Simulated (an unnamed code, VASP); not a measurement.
## One calculation of HgTe, two programs

Contents of POSCAR:

```
HgTe
1.0
   -0.0256554315      3.2891578888      3.2891578888
    3.2891578888     -0.0256554315      3.2891578888
    3.2635024573      3.2635024573      0.0000000000
Hg Te
1 1
Direct
   -0.0016428848     -0.0016428848      0.0016428848
    0.2516428848      0.2516428848      0.2483571152
```

INCAR.step1

```
SYSTEM = HgTe
PREC = Accurate ; ENCUT = 520
EDIFF = 1E-5 ; ISMEAR = -1
SIGMA = 0.02 ; LREAL = .FALSE.
LASPH = .TRUE. ; NELM = 80
ALGO = Normal ; ISIF = 2
LWAVE = .TRUE. ; LCHARG = .FALSE.
NBANDS = 16 ; GGA = PE
```

File INCAR.step2:

```
SYSTEM = HgTe
PREC = Accurate ; ENCUT = 520
EDIFF = 1E-6 ; ISMEAR = -1
SIGMA = 0.02 ; LREAL = .FALSE.
LASPH = .TRUE. ; NELM = 80
ALGO = Normal ; ISIF = 2
LWAVE = .FALSE. ; LCHARG = .FALSE.
GGA = PE ; LHFCALC = .TRUE.
HFSCREEN = 0.2079 ; PRECFOCK = Normal
NBANDS = 16 ; ISTART = 1
```

The input KPOINTS:

```
Automatic mesh
0
G
  4 4 4
  0 0 0
```

Input for the unnamed code:

```yaml
crystal:
  lattice:
    - [-0.0256554315, 3.2891578888, 3.2891578888]
    - [3.2891578888, -0.0256554315, 3.2891578888]
    - [3.2635024573, 3.2635024573, 0.0]
  atoms:
    - { symbol: Hg, position: [-0.0016428848, -0.0016428848, 0.0016428848] }
    - { symbol: Te, position: [0.2516428848, 0.2516428848, 0.2483571152] }
kpoints:
  mp_grid: { grid: [4, 4, 4] }
  band_path:
    path:
      - [0.0, 0.0, 0.0]
      - [-0.5, -0.5, 0.0]
      - [-0.375, -0.375, 0.25]
      - [-0.375, 0.0, 0.375]
      - [0.0, 0.0, 0.5]
      - [-0.5, -0.25, 0.25]
    npoints: 1
hamiltonian:
  xc: hse06
scf:
  occupations: { method: fermi_dirac, width: 0.02 }
  n_extra_bands: 4
output:
  forces: true
  stress: true
  eigenvalues: true
  write_density: true
  write_potential: true
  elf: true
  volumetric_format: npy
```

Change from the starting cell: shear xy strain -1.6%.

Alike in both runs: task single point; functional HSE06; k mesh 4 × 4 × 4; occupations fermi-dirac, width 0.02 eV; no spin polarisation.

|  | VASP | unnamed code |
| --- | --- | --- |
| version | VASP 6.6.1 | unnamed code |
| potentials or method | VASP PAW PBE potentials, release 64 (Hg, Te) | plane waves, PAW |
| plane-wave cutoff (eV) | 520 | 420 |
| valence electrons in the cell | 18 | 36 |

The unnamed code gave:

* pressure (GPa): 0.1
* traceless stress, the component that is largest in VASP (GPa): 0.22

Q: Estimate VASP's values.

A: Pressure (GPa): 0.1; traceless stress, the component that is largest in VASP (GPa): 0.23.

The functional is the same, so the differences come from potentials, cutoffs and numerics. VASP's potentials hold 18 valence electrons a cell and the unnamed code's 36, so a difference there can come from the potentials and not from the codes. The unnamed code's warnings: stress exchange threshold loose, stress scf threshold loose.

Spin-orbit coupling is off throughout.

Run times:

- unnamed code: 14 s of wall time on 4 threads (processor not recorded), started by `dft run input.yaml --threads 4 --pin off --max-ram 3686MiB --backend cpu --events-out ev --progress --plain --runs-dir out`.

Each run was timed once on a host shared with other jobs, which can slow it. A run may also have computed things that aren't shown. The unnamed code was a development build.
